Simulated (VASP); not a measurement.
Input of a VASP 6.6.1 run:

File POSCAR:

```
Si
1.0
    0.0000000000      2.7178145812      2.7178145812
    2.7178145812      0.0000000000      2.7178145812
    2.7178145812      2.7178145812      0.0000000000
Si
2
Direct
    0.5000000000      0.5000000000      0.5000000000
    0.7500000000      0.7500000000      0.7500000000
```

The input INCAR.step1:

```
SYSTEM = Si
ALGO = Normal
EDIFF = 1E-5
ENCUT = 550
GGA = PE
GGA_COMPAT = .False.
ISMEAR = 0
LASPH = .True.
LCHARG = .False.
LREAL = .False.
LWAVE = .True.
NBANDS = 11
NELM = 120
PREC = Accurate
SIGMA = 0.02
```

File INCAR.step2:

```
SYSTEM = Si
ALGO = Normal
BPARAM = 11.95
CPARAM = 0.0093
EDIFF = 1E-6
ENCUT = 550
GGA_COMPAT = .False.
ISIF = 2
ISMEAR = 0
ISTART = 1
IVDW_NL = 2
LASPH = .True.
LCHARG = .True.
LELF = .True.
LMIXTAU = .True.
LREAL = .False.
LUSE_VDW = .True.
LVHAR = .True.
LWAVE = .False.
METAGGA = R2SCAN
NBANDS = 11
NELM = 120
PREC = Accurate
SIGMA = 0.02
```

Contents of KPOINTS:

```
k-points
0
Gamma
  10 10 10
  0 0 0
```

Potentials or basis: VASP PAW PBE potentials, release 64 (Si).

Command:

```console
$ cat potpaw_PBE.64/Si/POTCAR > POTCAR
$ cp INCAR.step1 INCAR
$ mpirun -np 1 vasp_std > vasp.out
$ cp INCAR.step2 INCAR
$ mpirun -np 1 vasp_std > vasp.out
```

Question: What does it give for the pressure?

Answer: -0.2 GPa.

Question: Predict the band gap on the k mesh.

Answer: 0.75 eV (least direct gap 2.75 eV).

Caveat: the PAW data sets were made with another functional, which shifts forces and pressure a little. A k mesh can miss the band edges.

The VASP run behind this (2 atoms in its input) took 2.9 min (wall time) on one MPI rank of Intel Xeon 8481C. The host was shared with other jobs.
